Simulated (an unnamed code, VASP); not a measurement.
## One calculation of Zr, two programs

```
CELL_PARAMETERS angstrom
0.00000 3.14360 3.14360
3.14360 0.00000 3.14360
3.14360 3.14360 0.00000
ATOMIC_POSITIONS crystal
Zr 0.12500 0.12500 0.12500
Zr 0.87500 0.87500 0.87500
```

Alike in both runs: task single point; functional LDA; k mesh 10 × 10 × 10; occupations fermi-dirac, width 0.1 eV; no spin polarisation.

|  | VASP | unnamed code |
| --- | --- | --- |
| version | VASP 6.6.1 | unnamed code |
| potentials or method | VASP PAW LDA potentials, release 64 (Zr_sv), cutoff 520 eV | plane waves (420 eV) with PAW, scalar-relativistic |
| valence electrons in the cell | 24 | 24 |

VASP gave:

```
pressure (GPa) : -3.8
```

Which values does the unnamed code return?

Pressure (GPa): -3.9.

LDA's correlation is that of Perdew and Zunger in VASP and of Perdew and Wang (1992) in the unnamed code.
